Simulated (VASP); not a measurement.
# InAg4Cl3 (P6/mmm) in VASP: single point with PBE

Aim: the single point of InAg4Cl3 with PBE.

Program: VASP 6.6.1. These are calculated values, not measurements. Logs are shortened: lines on timing, memory, paths and dates and some standing lists are left out, and cuts for length are marked.

### 1 The cell of the first run

Symmetry: P6/mmm, No. 191, hexagonal system. The conventional cell has a = 8.526 Å, b = 8.526 Å, c = 5.494 Å, α = 90.00°, β = 90.00°, γ = 120.00°. In (site symmetry 6/mmm) has 6 Cl at 4.26 Å and 18 Ag at 4.92 to 5.64 Å and 2 In at 5.49 Å within 5.7 Å. Ag (site symmetry -6m2) has 3 Cl at 2.46 Å and 2 Ag at 2.75 Å within 3.2 Å. Within 3.7 Å of Ag (site symmetry -6m2) lie 2 Ag at 2.75 Å and 6 Cl at 3.69 Å. Cl (site symmetry mmm) has 2 Ag at 2.46 Å within 3.2 Å.

The cell was generated, and may not be a known phase.

### 2 Single point, PBE

File INCAR:

```
SYSTEM = InAg4Cl3
ALGO = Normal ; EDIFF = 1E-6
ENCUT = 500 ; GGA = PE
GGA_COMPAT = .False. ; ISIF = 2
ISMEAR = 0 ; LASPH = .True.
LCHARG = .False. ; LREAL = .False.
LWAVE = .False. ; NBANDS = 49
NELM = 120 ; PREC = Accurate
SIGMA = 0.2
```

File KPOINTS:

```
k-points
0
Gamma
  3 3 3
  0 0 0
```

File POSCAR:

```
InAg4Cl3
1.0
    8.5263379330      0.0000000000      0.0000000000
   -4.2631689665      7.3840252512      0.0000000000
    0.0000000000      0.0000000000      5.4943359885
In Ag Cl
1 4 3
Direct
    0.0000000000      0.0000000000      0.0000000000
    0.3333333333      0.6666666667      0.0000000000
    0.6666666667      0.3333333333      0.0000000000
    0.3333333333      0.6666666667      0.5000000000
    0.6666666667      0.3333333333      0.5000000000
    0.5000000000      0.0000000000      0.0000000000
    0.0000000000      0.5000000000      0.0000000000
    0.5000000000      0.5000000000      0.0000000000
```

Potentials or basis: VASP PAW PBE potentials, release 64 (In_d, Ag, Cl).

Run with:

```bash
$ cat potpaw_PBE.64/In_d/POTCAR potpaw_PBE.64/Ag/POTCAR potpaw_PBE.64/Cl/POTCAR > POTCAR
$ mpirun -np 1 vasp_std > vasp.out
```

OUTCAR:

```text
SYSTEM = InAg4Cl3
   EDIFF = 1E-6
   ENCUT = 500
   GGA = PE
   ISIF = 2
   ISMEAR = 0
   LASPH = .True.
   LREAL = .False.
   NELM = 120
   PREC = Accurate

 ion  position               nearest neighbor table
   1  0.000  0.000  0.000-
   2  0.333  0.667  0.000-   6 2.46   7 2.46   8 2.46   4 2.75   4 2.75
   3  0.667  0.333  0.000-   6 2.46   7 2.46   8 2.46   5 2.75   5 2.75
   4  0.333  0.667  0.500-   2 2.75   2 2.75
   5  0.667  0.333  0.500-   3 2.75   3 2.75
   6  0.500  0.000  0.000-   2 2.46   3 2.46
   7  0.000  0.500  0.000-   2 2.46   3 2.46
   8  0.500  0.500  0.000-   2 2.46   3 2.46

  LATTYP: Found a hexagonal cell.
 ALAT       =     8.5263379330
 C/A-ratio  =     0.6443957572

  Lattice vectors:

 A1 = (   8.5263379330,   0.0000000000,   0.0000000000)
 A2 = (  -4.2631689665,   7.3840252512,   0.0000000000)
 A3 = (   0.0000000000,   0.0000000000,   5.4943359885)

Analysis of symmetry for initial positions (statically):
=====================================================================
 Subroutine PRICEL returns:
 Original cell was already a primitive cell.

 Routine SETGRP: Setting up the symmetry group for a
 hexagonal supercell.

 Subroutine GETGRP returns: Found 24 space group operations
 (whereof 24 operations were pure point group operations)
 out of a pool of 24 trial point group operations.

The static configuration has the point symmetry D_6h.

Analysis of symmetry for dynamics (positions and initial velocities):
=====================================================================
 Subroutine PRICEL returns:
 Original cell was already a primitive cell.

 Routine SETGRP: Setting up the symmetry group for a
 hexagonal supercell.

 Subroutine GETGRP returns: Found 24 space group operations
 (whereof 24 operations were pure point group operations)
 out of a pool of 24 trial point group operations.

The dynamic configuration has the point symmetry D_6h.

 Subroutine INISYM returns: Found 24 space group operations
 (whereof 24 operations are pure point group operations),
 and found     1 'primitive' translations

----------------------------------------------------------------------------------------

                                     Primitive cell

  volume of cell :     345.9162

  direct lattice vectors                    reciprocal lattice vectors
     8.526337933  0.000000000  0.000000000     0.117283646  0.067713745  0.000000000
    -4.263168967  7.384025251  0.000000000     0.000000000  0.135427489  0.000000000
     0.000000000  0.000000000  5.494335988     0.000000000  0.000000000  0.182005615

  length of vectors
     8.526337933  8.526337933  5.494335988     0.135427489  0.135427489  0.182005615

  position of ions in fractional coordinates (direct lattice)
     0.000000000  0.000000000  0.000000000
     0.333333333  0.666666667  0.000000000
     0.666666667  0.333333333  0.000000000
     0.333333333  0.666666667  0.500000000
     0.666666667  0.333333333  0.500000000
     0.500000000  0.000000000  0.000000000
     1.000000000  0.500000000  0.000000000
     0.500000000  0.500000000  0.000000000

  ion indices of the primitive-cell ions
   primitive index   ion index
                 1           1
                 2           2
                 3           3
                 4           4
                 5           5
                 6           6
                 7           7
                 8           8

----------------------------------------------------------------------------------------

 KPOINTS: k-points

Automatic generation of k-mesh.
 Grid dimensions read from file:
 generate k-points for:    3    3    3

 Generating k-lattice:

  Cartesian coordinates                     Fractional coordinates (reciprocal lattice)
     0.039094549  0.022571248  0.000000000     0.333333333  0.000000000  0.000000000
     0.000000000  0.045142496  0.000000000     0.000000000  0.333333333  0.000000000
     0.000000000  0.000000000  0.060668538     0.000000000  0.000000000  0.333333333

  Length of vectors
     0.045142496  0.045142496  0.060668538

  Shift w.r.t. Gamma in fractional coordinates (k-lattice)
     0.000000000  0.000000000  0.000000000

 Subroutine IBZKPT returns following result:
 ===========================================

 Found      6 irreducible k-points:

 Following reciprocal coordinates:
            Coordinates               Weight
  0.000000  0.000000  0.000000      1.000000
  0.333333  0.000000  0.000000      6.000000
  0.333333  0.333333  0.000000      2.000000
  0.000000  0.000000  0.333333      2.000000
  0.333333  0.000000  0.333333     12.000000
  0.333333  0.333333  0.333333      4.000000
   k-points           NKPTS =      6   k-points in BZ     NKDIM =      6   number of bands    NBANDS=     49
   number of dos      NEDOS =    301   number of ions     NIONS =      8
   total plane-waves  NPLWV = 163840
   dimension x,y,z NGX =    64 NGY =   64 NGZ =   40
   dimension x,y,z NGXF=   128 NGYF=  128 NGZF=   80
   ions per type =               1   4   3
   NGX,Y,Z   is equivalent  to a cutoff of  12.48, 12.48, 12.10 a.u.
   NGXF,Y,Z  is equivalent  to a cutoff of  24.96, 24.96, 24.21 a.u.
 SYSTEM =  InAg4Cl3
   PREC   = accura    normal or accurate (medium, high low for compatibility)
   ISTART =      0    job   : 0-new  1-cont  2-samecut
   ICHARG =      2    charge: 1-file 2-atom 10-const
   ISPIN  =      1    spin polarized calculation?
   LNONCOLLINEAR =      F non collinear calculations
   LSORBIT =      F    spin-orbit coupling
   LASPH  =      T    aspherical Exc in radial PAW
   ENCUT  =  500.0 eV  36.75 Ry    6.06 a.u.  15.55 15.55 10.02*2*pi/ulx,y,z
   NELM   =    120;   NELMIN=  2; NELMDL= -5     # of ELM steps
   EDIFF  = 0.1E-05   stopping-criterion for ELM
   LREAL  =      F    real-space projection
   EDIFFG = 0.1E-04   stopping-criterion for IOM
   NSW    =      0    number of steps for IOM
   IBRION =     -1    ionic relax: 0-MD 1-quasi-New 2-CG
   NFREE  =      0    steps in history (QN), initial steepest desc. (CG)
   ISIF   =      2    stress and relaxation
   ISYM   =      2    0-nonsym 1-usesym 2-fastsym
   POTIM  = 0.5000    time-step for ionic-motion
   TEBEG  =    0.0;   TEEND  =   0.0 temperature during run
   PSTRESS=    0.0 pullay stress
   NELECT =      78.0000    total number of electrons
   NUPDOWN=      -1.0000    fix difference up-down
   EMIN   =  10.00;   EMAX   =-10.00  energy-range for DOS
   EFERMI =   0.00;   METHOD = LEGACY
   ISMEAR =     0;   SIGMA  =   0.20  broadening in eV -4-tet -1-fermi 0-gaus
   EFERMI_NEDOS =   21; number of points for ismear=-14 and -15
   IALGO  =     38    algorithm
   IMIX   =      4    mixing-type and parameters
     AMIX     =   0.40;   BMIX     =  1.00
     AMIX_MAG =   1.60;   BMIX_MAG =  1.00
  volume/ion in A,a.u.               =      43.24       291.79
  Fermi-wavevector in a.u.,A,eV,Ry     =   0.996436  1.882991 13.509015  0.992885
  Thomas-Fermi vector in A             =   2.128524
   LORBIT       =      0    0 simple, 1 ext, 2 COOP (PROOUT), +10 PAW based schemes
   GGA     = PE    functional components
   LHFCALC =     F    Hartree Fock is set to
   AEXX    =    0.0000 exact exchange contribution
   IVDW    =     0    specifies the selected vdW correction
   LEPSILON=     F    determine dielectric tensor
   LRPA    =     F    only Hartree local field effects (RPA)
 non-spin polarized calculation
 Gauss-broadening in eV      SIGMA  =   0.20
  energy-cutoff  :      500.00
  volume of cell :      345.92
 maximum number of plane-waves:      8799
 NGX is ok and might be reduce to    64

 number of electron      77.9999993 magnetization

 Free energy of the ion-electron system (eV)
  ---------------------------------------------------
  ext. energy  EPLUGINS =         0.00000000
  ---------------------------------------------------
  free energy    TOTEN  =       -17.40540379 eV

  energy without entropy =      -17.25944483  energy(sigma->0) =      -17.33242431

 E-fermi :   0.9229     XC(G=0):  -6.6367

 val. band max:        0.8471175469   @ k =   0.3333   0.0000   0.3333
 cond. band min:       0.9517457487   @ k =   0.3333   0.0000   0.3333
 fundamental gap:      0.1046282017
 Fermi energy:         0.9228739410

 k-point     1 :       0.0000    0.0000    0.0000
  band No.  band energies     occupation
      1     -15.4227      2.00000
      2     -15.4191      2.00000
      3     -15.4191      2.00000
      4     -15.4089      2.00000
      5     -15.4089      2.00000
      6     -14.4911      2.00000
[... 41 lines left out ...]
     48       5.1160      0.00000
     49       5.8350      0.00000

 k-point     2 :       0.3333    0.0000    0.0000
  band No.  band energies     occupation
      1     -15.4226      2.00000
      2     -15.4191      2.00000
      3     -15.4191      2.00000
      4     -15.4089      2.00000
      5     -15.4088      2.00000
      6     -14.4633      2.00000
[... 41 lines left out ...]
     48       5.1204      0.00000
     49       5.5104      0.00000

 k-point     3 :       0.3333    0.3333    0.0000
  band No.  band energies     occupation
      1     -15.4226      2.00000
      2     -15.4191      2.00000
      3     -15.4191      2.00000
      4     -15.4088      2.00000
      5     -15.4088      2.00000
      6     -14.4246      2.00000
[... 41 lines left out ...]
     48       5.1957      0.00000
     49       5.9830      0.00000

 k-point     4 :       0.0000    0.0000    0.3333
  band No.  band energies     occupation
      1     -15.4216      2.00000
      2     -15.4193      2.00000
      3     -15.4193      2.00000
      4     -15.4089      2.00000
      5     -15.4089      2.00000
      6     -14.4871      2.00000
[... 41 lines left out ...]
     48       4.9235      0.00000
     49       5.1456      0.00000

 k-point     5 :       0.3333    0.0000    0.3333
  band No.  band energies     occupation
      1     -15.4215      2.00000
      2     -15.4193      2.00000
      3     -15.4193      2.00000
      4     -15.4089      2.00000
      5     -15.4088      2.00000
      6     -14.4598      2.00000
[... 41 lines left out ...]
     48       5.6311      0.00000
     49       5.6975      0.00000

 k-point     6 :       0.3333    0.3333    0.3333
  band No.  band energies     occupation
      1     -15.4214      2.00000
      2     -15.4193      2.00000
      3     -15.4193      2.00000
      4     -15.4088      2.00000
      5     -15.4088      2.00000
      6     -14.4217      2.00000
[... 41 lines left out ...]
     48       5.0205      0.00000
     49       6.4159      0.00000

------------------------ aborting loop because EDIFF is reached ----------------------------------------

  FORCE on cell =-STRESS in cart. coord.  units (eV):
  Direction    XX          YY          ZZ          XY          YZ          ZX
  --------------------------------------------------------------------------------------
  -------------------------------------------------------------------------------------
  Total        0.8796006      0.8796006      0.3680501      0.0000000      0.0000000      0.0000000
  in kB        4.0740389      4.0740389      1.7046948      0.0000000      0.0000000      0.0000000
  external PRESSURE =       3.2842575 kB  Pullay stress =       0.0000000 kB

 VOLUME and BASIS-vectors are now :
 -----------------------------------------------------------------------------
  energy-cutoff  :      500.00
  volume of cell :      345.92
      direct lattice vectors                 reciprocal lattice vectors
     8.526337933  0.000000000  0.000000000     0.117283646  0.067713745  0.000000000
    -4.263168967  7.384025251  0.000000000     0.000000000  0.135427489  0.000000000
     0.000000000  0.000000000  5.494335988     0.000000000  0.000000000  0.182005615

 POSITION                                       TOTAL-FORCE (eV/Angst)
 -----------------------------------------------------------------------------------
      0.00000      0.00000      0.00000         0.000000      0.000000      0.000000
     -0.00000      4.92268      0.00000        -0.000000      0.000000      0.000000
      4.26317      2.46134      0.00000         0.000000     -0.000000     -0.000000
     -0.00000      4.92268      2.74717         0.000000      0.000000      0.000000
      4.26317      2.46134      2.74717        -0.000000      0.000000      0.000000
      4.26317      0.00000      0.00000         0.000000      0.000000      0.000000
     -2.13158      3.69201      0.00000         0.000000      0.000000      0.000000
      2.13158      3.69201      0.00000         0.000000      0.000000      0.000000
 -----------------------------------------------------------------------------------
    total drift:                               -0.000000      0.000000      0.000000

  FREE ENERGIE OF THE ION-ELECTRON SYSTEM (eV)
  ---------------------------------------------------
  free  energy   TOTEN  =       -17.4054037904 eV

  energy  without entropy=      -17.2594448339  energy(sigma->0) =      -17.33242431
```

It took 2.3 min on 1 thread of Intel Xeon 8481C, shared host; peak memory 0.46 GiB.

Results:

```
Free energy            : -17.4054 eV
Pressure               : 0.3 GPa
Band gap on the k mesh : zero (bands 39 and 40 overlap by 0.28 eV)
```

Caveat: the k points lie up to 0.38 Å⁻¹ apart; spin-orbit coupling is left out, which moves the levels of the heavy elements.

The gap in the log of VASP goes by the Fermi energy; the results here count the filled bands.